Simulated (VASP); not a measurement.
# Ta in VASP: single point with PBE

Aim: the single point of Ta with PBE.

All numbers are computed with VASP 6.6.1; they aren't measurements. Logs are shortened: lines on timing, memory, paths and dates and some standing lists are left out, and cuts for length are marked.

## (1) The cell of the first run

The cell holds a slab with vacuum, 12 atoms: a = 5.748 Å, b = 5.748 Å, c = 21.527 Å, α = 90.00°, β = 90.00°, γ = 109.47°.

## (2) Single point, PBE

The input, INCAR:

```
SYSTEM = Ta
PREC = Accurate
ENCUT = 400
EDIFF = 1E-6
ISMEAR = 0
SIGMA = 0.1
LREAL = .FALSE.
LASPH = .TRUE.
NELM = 120
ALGO = Normal
ISIF = 2
LWAVE = .FALSE.
LCHARG = .TRUE.
LDIPOL = .TRUE.
IDIPOL = 3
DIPOL = 0.5 0.5 0.291
GGA = PE
LELF = .TRUE.
LVHAR = .TRUE.
LVACPOTAV = .TRUE.
NBANDS = 78
GGA_COMPAT = .FALSE.
NELMDL = -8
```

The input, KPOINTS:

```
regular mesh
0
G
  5 5 1
  0 0 0
```

The input, POSCAR:

```
Ta
1.0
    5.7483122763      0.0000000000      0.0000000000
   -1.9161040921      5.4195607880      0.0000000000
    0.0000000000      0.0000000000     21.5270921065
Ta
12
Direct
    0.2500000000      0.2500000000      0.1858123698
    0.2500000000      0.7500000000      0.1858123698
    0.7500000000      0.2500000000      0.1858123698
    0.7500000000      0.7500000000      0.1858123698
    0.0000000000      0.0000000000      0.2909752139
    0.0000000000      0.5000000000      0.2909752139
    0.5000000000      0.0000000000      0.2909752139
    0.5000000000      0.5000000000      0.2909752139
    0.2500000000      0.2500000000      0.3961097980
    0.2500000000      0.7500000000      0.3961097980
    0.7500000000      0.2500000000      0.3961097980
    0.7500000000      0.7500000000      0.3961097980
```

Potentials or basis: VASP PAW PBE potentials, release 64 (Ta_pv).

On the command line:

```console
cat potpaw_PBE.64/Ta_pv/POTCAR > POTCAR
mpirun -np 1 vasp_std > vasp.out
```

OUTCAR:

```text
SYSTEM = Ta
   PREC = Accurate
   ENCUT = 400
   EDIFF = 1E-6
   ISMEAR = 0
   LREAL = .FALSE.
   LASPH = .TRUE.
   NELM = 120
   ISIF = 2
   GGA = PE
   NELMDL = -8

 ion  position               nearest neighbor table
   1  0.250  0.250  0.186-   5 2.81   8 2.81   3 2.87   3 2.87   2 2.87   2 2.87   7 3.26   6 3.26
                             4 3.32   4 3.32
   2  0.250  0.750  0.186-   6 2.81   7 2.81   4 2.87   4 2.87   1 2.87   1 2.87   5 3.26   8 3.26
                             3 3.32   3 3.32
   3  0.750  0.250  0.186-   6 2.81   7 2.81   1 2.87   1 2.87   4 2.87   4 2.87   5 3.26   8 3.26
                             2 3.32   2 3.32
   4  0.750  0.750  0.186-   5 2.81   8 2.81   2 2.87   2 2.87   3 2.87   3 2.87   7 3.26   6 3.26
                             1 3.32   1 3.32
   5  0.000  0.000  0.291-   9 2.81  12 2.81   1 2.81   4 2.81   7 2.87   7 2.87   6 2.87   6 2.87
                            11 3.26  10 3.26   3 3.26   2 3.26   8 3.32   8 3.32
   6  0.000  0.500  0.291-  10 2.81  11 2.81   2 2.81   3 2.81   8 2.87   8 2.87   5 2.87   5 2.87
                             9 3.26  12 3.26   1 3.26   4 3.26   7 3.32   7 3.32
   7  0.500  0.000  0.291-  10 2.81  11 2.81   2 2.81   3 2.81   5 2.87   5 2.87   8 2.87   8 2.87
                             9 3.26  12 3.26   1 3.26   4 3.26   6 3.32   6 3.32
   8  0.500  0.500  0.291-   9 2.81  12 2.81   1 2.81   4 2.81   6 2.87   6 2.87   7 2.87   7 2.87
                            11 3.26  10 3.26   3 3.26   2 3.26   5 3.32   5 3.32
   9  0.250  0.250  0.396-   5 2.81   8 2.81  11 2.87  11 2.87  10 2.87  10 2.87   7 3.26   6 3.26
[... 15 lines left out ...]
 A1 = (   5.7483122763,   0.0000000000,   0.0000000000)
 A2 = (  -1.9161040921,   5.4195607880,   0.0000000000)
 A3 = (   0.0000000000,   0.0000000000,  21.5270921065)

Analysis of symmetry for initial positions (statically):
=====================================================================
 Subroutine PRICEL returns following result:

  LATTYP: Found a base centered orthorhombic cell.
 ALAT       =     3.3187896401
 B/A-ratio  =     1.4142135624
 C/A-ratio  =     6.4864286203

  Lattice vectors:

 A1 = (   2.8741561382,   0.0000000000,   0.0000000000)
 A2 = (  -0.9580520461,   2.7097803940,   0.0000000000)
 A3 = (   0.0000000000,   0.0000000000,  21.5270921065)

   4 primitive cells build up your supercell.

 Routine SETGRP: Setting up the symmetry group for a
 base centered orthorhombic supercell.

 Subroutine GETGRP returns: Found  4 space group operations
 (whereof  4 operations were pure point group operations)
 out of a pool of  8 trial point group operations.

The static configuration has the point symmetry C_2v.

Analysis of symmetry for dynamics (positions and initial velocities):
=====================================================================
 Subroutine PRICEL returns following result:

  LATTYP: Found a base centered orthorhombic cell.
 ALAT       =     3.3187896401
 B/A-ratio  =     1.4142135624
 C/A-ratio  =     6.4864286203

  Lattice vectors:

 A1 = (   2.8741561382,   0.0000000000,   0.0000000000)
 A2 = (  -0.9580520461,   2.7097803940,   0.0000000000)
 A3 = (   0.0000000000,   0.0000000000,  21.5270921065)

   4 primitive cells build up your supercell.

 Routine SETGRP: Setting up the symmetry group for a
 base centered orthorhombic supercell.

 Subroutine GETGRP returns: Found  4 space group operations
 (whereof  4 operations were pure point group operations)
 out of a pool of  8 trial point group operations.

The dynamic configuration has the point symmetry C_2v.

 Subroutine INISYM returns: Found  4 space group operations
 (whereof  4 operations are pure point group operations),
 and found     4 'primitive' translations

----------------------------------------------------------------------------------------

                                     Primitive cell

  volume of cell :     167.6601

  direct lattice vectors                    reciprocal lattice vectors
     2.874156138  0.000000000  0.000000000     0.347928210  0.123011198  0.000000000
    -0.958052046  2.709780394  0.000000000     0.000000000  0.369033595  0.000000000
     0.000000000  0.000000000 21.527092106     0.000000000  0.000000000  0.046453092

[... 26 lines left out ...]
     0.000000000  0.036903359  0.000000000     0.000000000  0.200000000  0.000000000
     0.000000000  0.000000000  0.046453092     0.000000000  0.000000000  1.000000000

  Length of vectors
     0.036903359  0.036903359  0.046453092

  Shift w.r.t. Gamma in fractional coordinates (k-lattice)
     0.000000000  0.000000000  0.000000000

 Subroutine IBZKPT returns following result:
 ===========================================

 Found      9 irreducible k-points:

 Following reciprocal coordinates:
            Coordinates               Weight
  0.000000  0.000000  0.000000      1.000000
  0.200000 -0.000000  0.000000      4.000000
  0.400000  0.000000  0.000000      4.000000
  0.200000  0.200000  0.000000      2.000000
  0.400000  0.200000  0.000000      4.000000
 -0.400000  0.200000  0.000000      4.000000
 -0.200000  0.200000  0.000000      2.000000
  0.400000  0.400000  0.000000      2.000000
 -0.400000  0.400000  0.000000      2.000000
   k-points           NKPTS =      9   k-points in BZ     NKDIM =      9   number of bands    NBANDS=     78
   number of dos      NEDOS =    301   number of ions     NIONS =     12
   total plane-waves  NPLWV = 224000
   dimension x,y,z NGX =    40 NGY =   40 NGZ =  140
   dimension x,y,z NGXF=    80 NGYF=   80 NGZF=  280
   ions per type =              12
   NGX,Y,Z   is equivalent  to a cutoff of  11.57, 11.57, 10.81 a.u.
   NGXF,Y,Z  is equivalent  to a cutoff of  23.14, 23.14, 21.62 a.u.
 SYSTEM =  Ta
   PREC   = accura    normal or accurate (medium, high low for compatibility)
   ISTART =      0    job   : 0-new  1-cont  2-samecut
   ICHARG =      2    charge: 1-file 2-atom 10-const
   ISPIN  =      1    spin polarized calculation?
   LNONCOLLINEAR =      F non collinear calculations
   LSORBIT =      F    spin-orbit coupling
   LASPH  =      T    aspherical Exc in radial PAW
   ENCUT  =  400.0 eV  29.40 Ry    5.42 a.u.   9.37  9.37 35.11*2*pi/ulx,y,z
   NELM   =    120;   NELMIN=  2; NELMDL= -8     # of ELM steps
   EDIFF  = 0.1E-05   stopping-criterion for ELM
   LREAL  =      F    real-space projection
   EDIFFG = 0.1E-04   stopping-criterion for IOM
   NSW    =      0    number of steps for IOM
   IBRION =     -1    ionic relax: 0-MD 1-quasi-New 2-CG
   NFREE  =      0    steps in history (QN), initial steepest desc. (CG)
   ISIF   =      2    stress and relaxation
   ISYM   =      2    0-nonsym 1-usesym 2-fastsym
   POTIM  = 0.5000    time-step for ionic-motion
   TEBEG  =    0.0;   TEEND  =   0.0 temperature during run
   PSTRESS=    0.0 pullay stress
   NELECT =     132.0000    total number of electrons
   NUPDOWN=      -1.0000    fix difference up-down
   EMIN   =  10.00;   EMAX   =-10.00  energy-range for DOS
   EFERMI =   0.00;   METHOD = LEGACY
   ISMEAR =     0;   SIGMA  =   0.10  broadening in eV -4-tet -1-fermi 0-gaus
   EFERMI_NEDOS =   21; number of points for ismear=-14 and -15
   IALGO  =     38    algorithm
   IMIX   =      4    mixing-type and parameters
     AMIX     =   0.40;   BMIX     =  1.00
     AMIX_MAG =   1.60;   BMIX_MAG =  1.00
  volume/ion in A,a.u.               =      55.89       377.14
  Fermi-wavevector in a.u.,A,eV,Ry     =   0.952291  1.799568 12.338546  0.906858
  Thomas-Fermi vector in A             =   2.080840
   LORBIT       =      0    0 simple, 1 ext, 2 COOP (PROOUT), +10 PAW based schemes
   GGA     = PE    functional components
   LHFCALC =     F    Hartree Fock is set to
   AEXX    =    0.0000 exact exchange contribution
   IVDW    =     0    specifies the selected vdW correction
   LEPSILON=     F    determine dielectric tensor
   LRPA    =     F    only Hartree local field effects (RPA)
 non-spin polarized calculation
 Gauss-broadening in eV      SIGMA  =   0.10
  energy-cutoff  :      400.00
  volume of cell :      670.64
 maximum number of plane-waves:     12209
 NGX is ok and might be reduce to    40

 dipolmoment           0.000000      0.000000      0.000006 electrons x Angstroem

 number of electron     132.0000058 magnetization

 dipolmoment           0.000000      0.000000     -0.000200 electrons x Angstroem

 Free energy of the ion-electron system (eV)
  ---------------------------------------------------
  ext. energy  EPLUGINS =         0.00000000
  ---------------------------------------------------
  free energy    TOTEN  =      -132.59039448 eV

  energy without entropy =     -132.51971619  energy(sigma->0) =     -132.55505533

 E-fermi :  -1.2405     XC(G=0):  -5.0785

 val. band max:       -1.2493351971   @ k =  -0.4000   0.2000   0.0000
 cond. band min:      -1.2045284379   @ k =   0.4000   0.0000   0.0000
 fundamental gap:      0.0448067592
 Fermi energy:        -1.2405123540

 k-point     1 :       0.0000    0.0000    0.0000
  band No.  band energies     occupation
      1     -35.7880      2.00000
      2     -35.7880      2.00000
      3     -35.7796      2.00000
      4     -35.7596      2.00000
      5     -35.7041      2.00000
      6     -35.7024      2.00000
[... 718 lines left out ...]
     77       0.1866      0.00000
     78       0.4951      0.00000

------------------------ aborting loop because EDIFF is reached ----------------------------------------

  FORCE on cell =-STRESS in cart. coord.  units (eV):
  Direction    XX          YY          ZZ          XY          YZ          ZX
  --------------------------------------------------------------------------------------
  -------------------------------------------------------------------------------------
  Total      -13.2884145    -12.9160294      0.9114852      0.5266321      0.0000000      0.0000000
  in kB      -31.7463599    -30.8567223      2.1775612      1.2581376      0.0000000      0.0000000
  external PRESSURE =     -20.1418403 kB  Pullay stress =       0.0000000 kB

 VOLUME and BASIS-vectors are now :
 -----------------------------------------------------------------------------
  energy-cutoff  :      400.00
  volume of cell :      670.64
      direct lattice vectors                 reciprocal lattice vectors
     5.748312276  0.000000000  0.000000000     0.173964105  0.061505599  0.000000000
    -1.916104092  5.419560788  0.000000000     0.000000000  0.184516797  0.000000000
     0.000000000  0.000000000 21.527092106     0.000000000  0.000000000  0.046453092

 POSITION                                       TOTAL-FORCE (eV/Angst)
 -----------------------------------------------------------------------------------
      0.95805      1.35489      4.00000        -0.000000      0.000000     -0.057109
      0.00000      4.06467      4.00000         0.000000      0.000000     -0.057109
      3.83221      1.35489      4.00000        -0.000000     -0.000000     -0.057109
      2.87416      4.06467      4.00000        -0.000000     -0.000000     -0.057109
      0.00000      0.00000      6.26385        -0.000000      0.000000     -0.002572
     -0.95805      2.70978      6.26385        -0.000000      0.000000     -0.002572
      2.87416      0.00000      6.26385        -0.000000      0.000000     -0.002572
      1.91610      2.70978      6.26385        -0.000000      0.000000     -0.002572
      0.95805      1.35489      8.52709         0.000000     -0.000000      0.059680
      0.00000      4.06467      8.52709         0.000000     -0.000000      0.059680
      3.83221      1.35489      8.52709         0.000000     -0.000000      0.059680
      2.87416      4.06467      8.52709         0.000000     -0.000000      0.059680
 -----------------------------------------------------------------------------------
    total drift:                                0.000000      0.000000      0.000807

  FREE ENERGIE OF THE ION-ELECTRON SYSTEM (eV)
  ---------------------------------------------------
  free  energy   TOTEN  =      -132.5903944771 eV

  energy  without entropy=     -132.5197161858  energy(sigma->0) =     -132.55505533

 vacuum level on the upper side and lower side of the slab         3.532         3.533
```

Wall time 22 min (1 thread of Oxide Virtual Turin-like, shared host); peak memory 0.53 GiB.

What came out:

```
Free energy            : -132.5904 eV
Largest force          : 0.060 eV/Å
Band gap on the k mesh : zero (bands 66 and 67 overlap by 0.75 eV)
```

Forces on the atoms (eV/Å):
```
Ta   0.000  0.000 -0.057
Ta   0.000  0.000 -0.057
Ta   0.000  0.000 -0.057
Ta   0.000  0.000 -0.057
Ta   0.000  0.000 -0.003
Ta   0.000  0.000 -0.003
Ta   0.000  0.000 -0.003
Ta   0.000  0.000 -0.003
Ta   0.000  0.000  0.060
Ta   0.000  0.000  0.060
Ta   0.000  0.000  0.060
Ta   0.000  0.000  0.060
```

Caveat: spin-orbit coupling is left out, which moves the levels of the heavy elements.

The gap in the log of VASP goes by the Fermi energy; the results here count the filled bands.